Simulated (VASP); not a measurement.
A run of VASP 6.6.1 is set up as follows.

File INCAR:

```
PREC     = Accurate       # precision mode
ENCUT    = 520            # plane-wave cutoff, eV
EDIFF    = 1E-6           # SCF threshold, eV
ISMEAR   = 0              # smearing method
SIGMA    = 0.05           # smearing width, eV
LREAL    = F              # projectors in reciprocal space
LASPH    = T              # aspherical terms in the spheres
NELM     = 80             # most SCF steps
ALGO     = Normal         # electronic algorithm
ISIF     = 2              # what is computed and relaxed
LWAVE    = F              # write WAVECAR
LCHARG   = T              # write CHGCAR
GGA      = PS             # functional
IVDW     = 12             # dispersion correction
LELF     = T              # ELF
LVHAR    = T            
NBANDS   = 19             # bands
```

KPOINTS

```
regular mesh
0
Gamma
  9 9 9
```

File POSCAR:

```
NaHF2
1.0
    1.7938500000      1.0356797804      3.9112000000
   -1.7938500000      1.0356797804      3.9112000000
    0.0000000000     -2.0713595608      3.9112000000
Na H F
1 1 2
Direct
    0.0000000000      0.0000000000      0.0000000000
    0.5000000000      0.5000000000      0.5000000000
    0.4168825606      0.4168825606      0.4168825606
    0.5831174394      0.5831174394      0.5831174394
```

Potentials or basis: VASP PAW PBE potentials, release 64 (Na_pv, H, F).

Command:

```sh
$ cat potpaw_PBE.64/Na_pv/POTCAR potpaw_PBE.64/H/POTCAR potpaw_PBE.64/F/POTCAR > POTCAR
$ mpirun -np 1 vasp_std > vasp.out
```

Task: Predict the band gap on the k mesh.

Result: 6.49 eV.

Task: Estimate the largest force.

Result: 8.252 eV/Å.

Task: Estimate the pressure.

Result: 20.8 GPa.

Forces on the atoms (eV/Å):
```
Na   0.000  0.000  0.000
H    0.000  0.000  0.000
F    0.000  0.000 -8.252
F    0.000  0.000  8.252
```

Caveat: the stress differs along the axes, from -1 to 64 GPa; the PAW data sets were made with another functional, which shifts forces and pressure a little. A k mesh can miss the band edges.

Timing: the PBEsol+D3(BJ) single point behind this (4 atoms in its input) took 69 s of wall time on one MPI rank of Intel Xeon Platinum 8259CL (Skylake/Cascade Lake). The host was shared with other jobs, which can slow a run.
